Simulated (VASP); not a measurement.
Ge3Se: relaxation of cell and atoms with PBE

The system is Ge3Se.

```
Se Ge
1.0
     4.39000    0.00000    0.00000
     0.00000    4.39000    0.00000
     0.00000    0.00000    4.39000
Se Ge
1 3
Direct
  0.00000 0.00000 0.00000
  0.00000 0.50000 0.50000
  0.50000 0.00000 0.50000
  0.50000 0.50000 0.00000
```

* Program: VASP 6.6.1
* Task: relaxation of cell and atoms
* Functional: PBE
* Potentials or basis: VASP PAW PBE potentials, release 64 (Se, Ge_d)
* Cutoff: 500 eV
* k mesh: 5 × 5 × 5
* Occupations: methfessel-paxton, width 0.02 eV
* Spin: no spin polarisation
* Dipole correction: no
* Further INCAR settings: ALGO = Normal; EDIFF = 1e-07; IBRION = 2; EDIFFG = -0.03; NSW = 50; ISIF = 3

```
Relaxed volume                        : 20.78 Å³/atom
Relaxed cell                          : a = 4.364 Å, b = 4.364 Å, c = 4.364 Å, α = 90.00°, β = 90.00°, γ = 90.00°
Space group after relaxing (to 0.1 Å) : Pm-3m (No. 221)
Energy gained by relaxing             : 0.9 meV/atom
Ionic steps                           : 2
Pressure after relaxing               : 0.1 GPa
Band gap on the k mesh                : zero (bands 24 and 25 overlap by 2.12 eV)
```

Step by step:
```csv
step,energy change (eV),largest force (eV/Å),pressure (GPa),volume (Å³)
1,0.0000,0.0000,-0.92,84.60
2,-0.0036,0.0000,0.14,83.13
```

Final structure:
```
Se Ge
1.0
     4.36437    0.00000    0.00000
     0.00000    4.36437    0.00000
     0.00000    0.00000    4.36437
Se Ge
1 3
Direct
  0.00000 0.00000 0.00000
  0.00000 0.50000 0.50000
  0.50000 0.00000 0.50000
  0.50000 0.50000 0.00000
```

Levels at points of the mesh, in eV from the Fermi level:
```
           k point  band 22  band 23  band 24  band 25  band 26  band 27
(0.00, 0.00, 0.00)    -4.67     0.56     0.56     0.56     2.42     2.42
```

Run time: 51 s on 1 thread of Intel(R) Xeon(R) Processor (Emerald Rapids), on a shared host, peak memory 0.18 GiB.
